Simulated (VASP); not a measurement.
# TaS2 (r.a) in VASP: single point with PBEsol+D4

Aim: the single point of TaS2 (r.a) with PBEsol+D4.

All numbers are computed with VASP 6.6.1; they aren't measurements. Logs are shortened: lines on timing, memory, paths and dates and some standing lists are left out, and cuts for length are marked.

## (1) The cell of the first run

The cell holds a slab with vacuum, 3 atoms: a = 3.238 Å, b = 3.238 Å, c = 24.520 Å, α = 90.00°, β = 90.00°, γ = 120.00°.

## (2) Single point, PBEsol+D4

INCAR reads:

```
SYSTEM = TaS2
  PREC = Accurate
  ENCUT = 400
  EDIFF = 1E-6
  ISMEAR = 0
  SIGMA = 0.04
  LREAL = .FALSE.
  LASPH = .TRUE.
  NELM = 120
  ALGO = Normal
  ISIF = 2
  LWAVE = .FALSE.
  LCHARG = .TRUE.
  LDIPOL = .TRUE.
  IDIPOL = 3
  DIPOL = 0.5 0.5 0.379
  GGA = PS
  IVDW = 13
  LELF = .TRUE.
  LVHAR = .TRUE.
  LVACPOTAV = .TRUE.
  NBANDS = 18
  GGA_COMPAT = .FALSE.
  NELMDL = -8
```

KPOINTS reads:

```
Automatic mesh
0
G
  12 12 1
  0 0 0
```

POSCAR reads:

```
TaS2
1.0
    3.2376259060      0.0000000000      0.0000000000
   -1.6188129530      2.8038662825      0.0000000000
    0.0000000000      0.0000000000     24.5200000000
S Ta
2 1
Direct
    0.6666666667      0.3333333333      0.3148567443
    0.6666666667      0.3333333333      0.4433608134
    0.3333333333      0.6666666667      0.3793953950
```

Potentials or basis: VASP PAW PBE potentials, release 64 (S, Ta_pv).

Launch:

```
$ cat potpaw_PBE.64/S/POTCAR potpaw_PBE.64/Ta_pv/POTCAR > POTCAR
$ mpirun -np 1 vasp_std > vasp.out
```

OUTCAR:

```text
SYSTEM = TaS2
   PREC = Accurate
   ENCUT = 400
   EDIFF = 1E-6
   ISMEAR = 0
   LREAL = .FALSE.
   LASPH = .TRUE.
   NELM = 120
   ISIF = 2
   GGA = PS
   IVDW = 13
   NELMDL = -8

 ion  position               nearest neighbor table
   1  0.667  0.333  0.315-   3 2.45   3 2.45   3 2.45
   2  0.667  0.333  0.443-   3 2.44   3 2.44   3 2.44
   3  0.333  0.667  0.379-   2 2.44   2 2.44   2 2.44   1 2.45   1 2.45   1 2.45

  LATTYP: Found a hexagonal cell.
 ALAT       =     3.2376259060
 C/A-ratio  =     7.5734506431

  Lattice vectors:

 A1 = (   3.2376259060,   0.0000000000,   0.0000000000)
 A2 = (  -1.6188129530,   2.8038662825,   0.0000000000)
 A3 = (   0.0000000000,   0.0000000000,  24.5200000000)

Analysis of symmetry for initial positions (statically):
=====================================================================
 Subroutine PRICEL returns:
 Original cell was already a primitive cell.

 Routine SETGRP: Setting up the symmetry group for a
 hexagonal supercell.

 Subroutine GETGRP returns: Found  6 space group operations
 (whereof  6 operations were pure point group operations)
 out of a pool of 24 trial point group operations.

The static configuration has the point symmetry C_3v.

Analysis of symmetry for dynamics (positions and initial velocities):
=====================================================================
 Subroutine PRICEL returns:
 Original cell was already a primitive cell.

 Routine SETGRP: Setting up the symmetry group for a
 hexagonal supercell.

 Subroutine GETGRP returns: Found  6 space group operations
 (whereof  6 operations were pure point group operations)
 out of a pool of 24 trial point group operations.

The dynamic configuration has the point symmetry C_3v.

 Subroutine INISYM returns: Found  6 space group operations
 (whereof  6 operations are pure point group operations),
 and found     1 'primitive' translations

----------------------------------------------------------------------------------------

                                     Primitive cell

  volume of cell :     222.5894

  direct lattice vectors                    reciprocal lattice vectors
     3.237625906  0.000000000  0.000000000     0.308868297  0.178325194  0.000000000
    -1.618812953  2.803866283  0.000000000     0.000000000  0.356650389  0.000000000
     0.000000000  0.000000000 24.520000000     0.000000000  0.000000000  0.040783034

  length of vectors
     3.237625906  3.237625906 24.520000000     0.356650389  0.356650389  0.040783034

  position of ions in fractional coordinates (direct lattice)
     0.666666667  0.333333333  0.314856744
     0.666666667  0.333333333  0.443360813
     0.333333333  0.666666667  0.379395395

  ion indices of the primitive-cell ions
   primitive index   ion index
                 1           1
                 2           2
                 3           3

----------------------------------------------------------------------------------------

 KPOINTS: Automatic mesh

Automatic generation of k-mesh.
 Grid dimensions read from file:
 generate k-points for:   12   12    1

 Generating k-lattice:

  Cartesian coordinates                     Fractional coordinates (reciprocal lattice)
     0.025739025  0.014860433  0.000000000     0.083333333  0.000000000  0.000000000
     0.000000000  0.029720866  0.000000000     0.000000000  0.083333333  0.000000000
     0.000000000  0.000000000  0.040783034     0.000000000  0.000000000  1.000000000

  Length of vectors
     0.029720866  0.029720866  0.040783034

  Shift w.r.t. Gamma in fractional coordinates (k-lattice)
     0.000000000  0.000000000  0.000000000

 Subroutine IBZKPT returns following result:
 ===========================================

 Found     19 irreducible k-points:

 Following reciprocal coordinates:
            Coordinates               Weight
  0.000000  0.000000  0.000000      1.000000
  0.083333 -0.000000  0.000000      6.000000
  0.166667  0.000000  0.000000      6.000000
  0.250000  0.000000  0.000000      6.000000
  0.333333  0.000000  0.000000      6.000000
  0.416667  0.000000  0.000000      6.000000
[... 11 lines left out ...]
  0.333333  0.250000  0.000000     12.000000
  0.333333  0.333333  0.000000      2.000000
   k-points           NKPTS =     19   k-points in BZ     NKDIM =     19   number of bands    NBANDS=     18
   number of dos      NEDOS =    301   number of ions     NIONS =      3
   total plane-waves  NPLWV =  92160
   dimension x,y,z NGX =    24 NGY =   24 NGZ =  160
   dimension x,y,z NGXF=    48 NGYF=   48 NGZF=  320
   ions per type =               2   1
   NGX,Y,Z   is equivalent  to a cutoff of  12.32, 12.32, 10.85 a.u.
   NGXF,Y,Z  is equivalent  to a cutoff of  24.65, 24.65, 21.70 a.u.
 SYSTEM =  TaS2
   PREC   = accura    normal or accurate (medium, high low for compatibility)
   ISTART =      0    job   : 0-new  1-cont  2-samecut
   ICHARG =      2    charge: 1-file 2-atom 10-const
   ISPIN  =      1    spin polarized calculation?
   LNONCOLLINEAR =      F non collinear calculations
   LSORBIT =      F    spin-orbit coupling
   LASPH  =      T    aspherical Exc in radial PAW
   ENCUT  =  400.0 eV  29.40 Ry    5.42 a.u.   5.28  5.28 39.99*2*pi/ulx,y,z
   NELM   =    120;   NELMIN=  2; NELMDL= -8     # of ELM steps
   EDIFF  = 0.1E-05   stopping-criterion for ELM
   LREAL  =      F    real-space projection
   EDIFFG = 0.1E-04   stopping-criterion for IOM
   NSW    =      0    number of steps for IOM
   IBRION =     -1    ionic relax: 0-MD 1-quasi-New 2-CG
   NFREE  =      0    steps in history (QN), initial steepest desc. (CG)
   ISIF   =      2    stress and relaxation
   ISYM   =      2    0-nonsym 1-usesym 2-fastsym
   POTIM  = 0.5000    time-step for ionic-motion
   TEBEG  =    0.0;   TEEND  =   0.0 temperature during run
   PSTRESS=    0.0 pullay stress
   NELECT =      23.0000    total number of electrons
   NUPDOWN=      -1.0000    fix difference up-down
   EMIN   =  10.00;   EMAX   =-10.00  energy-range for DOS
   EFERMI =   0.00;   METHOD = LEGACY
   ISMEAR =     0;   SIGMA  =   0.04  broadening in eV -4-tet -1-fermi 0-gaus
   EFERMI_NEDOS =   21; number of points for ismear=-14 and -15
   IALGO  =     38    algorithm
   IMIX   =      4    mixing-type and parameters
     AMIX     =   0.40;   BMIX     =  1.00
     AMIX_MAG =   1.60;   BMIX_MAG =  1.00
  volume/ion in A,a.u.               =      74.20       500.70
  Fermi-wavevector in a.u.,A,eV,Ry     =   0.768215  1.451715  8.029531  0.590154
  Thomas-Fermi vector in A             =   1.868939
   LORBIT       =      0    0 simple, 1 ext, 2 COOP (PROOUT), +10 PAW based schemes
   GGA     = PS    functional components
   LHFCALC =     F    Hartree Fock is set to
   AEXX    =    0.0000 exact exchange contribution
   IVDW    =    13    specifies the selected vdW correction
   LEPSILON=     F    determine dielectric tensor
   LRPA    =     F    only Hartree local field effects (RPA)
 non-spin polarized calculation
 Gauss-broadening in eV      SIGMA  =   0.04
  energy-cutoff  :      400.00
  volume of cell :      222.59
 maximum number of plane-waves:      4069
 NGX is ok and might be reduce to    24
   NGX = 11   NGY = 11   NGZ = 79

 dipolmoment           0.000000      0.000000      0.000137 electrons x Angstroem

 number of electron      23.0000002 magnetization

 dipolmoment           0.000000      0.000000     -0.001697 electrons x Angstroem

 Free energy of the ion-electron system (eV)
  ---------------------------------------------------
  ext. energy  EPLUGINS =         0.00000000
  ---------------------------------------------------
  free energy    TOTEN  =       -24.56132115 eV

  energy without entropy =      -24.55938584  energy(sigma->0) =      -24.56035350

 E-fermi :  -3.2257     XC(G=0):  -3.0880

 val. band max:       -3.2482810482   @ k =   0.2500   0.0000   0.0000
 cond. band min:      -3.0930336206   @ k =   0.3333   0.1667   0.0000
 fundamental gap:      0.1552474275
 Fermi energy:        -3.2257156864

 k-point     1 :       0.0000    0.0000    0.0000
  band No.  band energies     occupation
      1     -37.4624      2.00000
      2     -37.2756      2.00000
      3     -37.2756      2.00000
      4     -17.4046      2.00000
      5     -15.7772      2.00000
      6      -9.0259      2.00000
[... 10 lines left out ...]
     17       1.8924      0.00000
     18       2.4757      0.00000

 k-point     2 :       0.0833   -0.0000    0.0000
  band No.  band energies     occupation
      1     -37.4570      2.00000
      2     -37.3041      2.00000
      3     -37.2821      2.00000
      4     -17.2928      2.00000
      5     -15.7419      2.00000
      6      -8.8913      2.00000
[... 10 lines left out ...]
     17       2.3100      0.00000
     18       2.6134      0.00000

 k-point     3 :       0.1667    0.0000    0.0000
  band No.  band energies     occupation
      1     -37.4422      2.00000
      2     -37.3809      2.00000
      3     -37.2996      2.00000
      4     -16.9761      2.00000
      5     -15.6421      2.00000
      6      -8.5267      2.00000
[... 10 lines left out ...]
     17       2.8899      0.00000
     18       3.0048      0.00000

 k-point     4 :       0.2500    0.0000    0.0000
  band No.  band energies     occupation
      1     -37.4841      2.00000
      2     -37.4218      2.00000
      3     -37.3234      2.00000
      4     -16.5102      2.00000
      5     -15.4961      2.00000
      6      -8.1462      2.00000
[... 10 lines left out ...]
     17       3.4515      0.00000
     18       3.6040      0.00000

 k-point     5 :       0.3333    0.0000    0.0000
  band No.  band energies     occupation
      1     -37.5853      2.00000
      2     -37.4014      2.00000
      3     -37.3471      2.00000
      4     -15.9909      2.00000
      5     -15.3367      2.00000
      6      -8.4374      2.00000
[... 10 lines left out ...]
     17       3.7570      0.00000
     18       4.2734      0.00000

 k-point     6 :       0.4167    0.0000    0.0000
  band No.  band energies     occupation
      1     -37.6581      2.00000
      2     -37.3865      2.00000
      3     -37.3643      2.00000
      4     -15.5606      2.00000
      5     -15.2088      2.00000
      6      -8.9370      2.00000
[... 10 lines left out ...]
     17       3.0632      0.00000
     18       4.6806      0.00000

 k-point     7 :       0.5000    0.0000    0.0000
  band No.  band energies     occupation
      1     -37.6846      2.00000
      2     -37.3810      2.00000
      3     -37.3706      2.00000
      4     -15.3887      2.00000
      5     -15.1587      2.00000
      6      -9.1388      2.00000
[... 10 lines left out ...]
     17       2.4554      0.00000
     18       4.8191      0.00000

 k-point     8 :       0.0833    0.0833    0.0000
  band No.  band energies     occupation
      1     -37.4469      2.00000
      2     -37.3553      2.00000
      3     -37.2955      2.00000
      4     -17.0784      2.00000
      5     -15.6743      2.00000
      6      -8.6384      2.00000
[... 10 lines left out ...]
     17       2.7558      0.00000
     18       2.8787      0.00000
[... 124 lines left out ...]
     17       4.3929      0.00000
     18       4.7222      0.00000

 k-point    15 :       0.3333    0.1667    0.0000
  band No.  band energies     occupation
      1     -37.6338      2.00000
      2     -37.4239      2.00000
      3     -37.3810      2.00000
      4     -15.4057      2.00000
      5     -15.1409      2.00000
      6      -8.6067      2.00000
[... 10 lines left out ...]
     17       3.5860      0.00000
     18       5.2491      0.00000

 k-point    16 :       0.4167    0.1667    0.0000
  band No.  band energies     occupation
      1     -37.6513      2.00000
      2     -37.4350      2.00000
      3     -37.3762      2.00000
      4     -15.2555      2.00000
      5     -15.0916      2.00000
      6      -8.7347      2.00000
[... 10 lines left out ...]
     17       3.0253      0.00000
     18       5.7368      0.00000

 k-point    17 :       0.2500    0.2500    0.0000
  band No.  band energies     occupation
      1     -37.6097      2.00000
      2     -37.4488      2.00000
      3     -37.3810      2.00000
      4     -15.4113      2.00000
      5     -15.1349      2.00000
      6      -8.3540      2.00000
[... 10 lines left out ...]
     17       4.1547      0.00000
     18       5.1204      0.00000

 k-point    18 :       0.3333    0.2500    0.0000
  band No.  band energies     occupation
      1     -37.6146      2.00000
      2     -37.4897      2.00000
      3     -37.3735      2.00000
      4     -15.1789      2.00000
      5     -15.0500      2.00000
      6      -8.3218      2.00000
[... 10 lines left out ...]
     17       3.6912      0.00000
     18       4.9843      0.00000

 k-point    19 :       0.3333    0.3333    0.0000
  band No.  band energies     occupation
      1     -37.5836      2.00000
      2     -37.5379      2.00000
      3     -37.3708      2.00000
      4     -15.0967      2.00000
      5     -15.0114      2.00000
      6      -8.3736      2.00000
[... 10 lines left out ...]
     17       3.9628      0.00000
     18       4.4001      0.00000

------------------------ aborting loop because EDIFF is reached ----------------------------------------

  DFT-D4 for vdW energy calculation

  Edisp (eV):   -0.38000

  FORCE on cell =-STRESS in cart. coord.  units (eV):
  Direction    XX          YY          ZZ          XY          YZ          ZX
  --------------------------------------------------------------------------------------
  -------------------------------------------------------------------------------------
  Total       1.50217     1.50217     0.00773     0.00000     0.00000     0.00000
  in kB      10.81247    10.81247     0.05565     0.00000     0.00000     0.00000
  external pressure =        7.23 kB  Pullay stress =        0.00 kB

 VOLUME and BASIS-vectors are now :
 -----------------------------------------------------------------------------
  energy-cutoff  :      400.00
  volume of cell :      222.59
      direct lattice vectors                 reciprocal lattice vectors
     3.237625906  0.000000000  0.000000000     0.308868297  0.178325194  0.000000000
    -1.618812953  2.803866283  0.000000000     0.000000000  0.356650389  0.000000000
     0.000000000  0.000000000 24.520000000     0.000000000  0.000000000  0.040783034

 POSITION                                       TOTAL-FORCE (eV/Angst)
 -----------------------------------------------------------------------------------
      1.61881      0.93462      7.72029         0.000000      0.000000      0.080626
      1.61881      0.93462     10.87121         0.000000      0.000000      0.099265
     -0.00000      1.86924      9.30278        -0.000000     -0.000000     -0.179891
 -----------------------------------------------------------------------------------
    total drift:                               -0.000000      0.000000      0.000081

  FREE ENERGIE OF THE ION-ELECTRON SYSTEM (eV)
  ---------------------------------------------------
  free  energy   TOTEN  =       -24.9413230789 eV

  energy  without entropy=      -24.9393877691  energy(sigma->0) =      -24.94035542

 vacuum level on the upper side and lower side of the slab         2.692         2.726
```

Run time: 72 s. Hardware: 1 thread of AMD EPYC 7R13 (Zen 3), shared host; peak memory 0.26 GiB.

Results:

| Item | Value |
| --- | --- |
| Free energy | -24.9413 eV |
| Largest force | 0.180 eV/Å |
| Dispersion energy per atom | -0.127 eV |

Forces in eV/Å, atoms in the order of the input:
```
S    0.000  0.000  0.081
S    0.000  0.000  0.099
Ta   0.000  0.000 -0.180
```

Caveat: the PAW data sets were made with another functional, which shifts forces and pressure a little; spin-orbit coupling is left out, which moves the levels of the heavy elements.
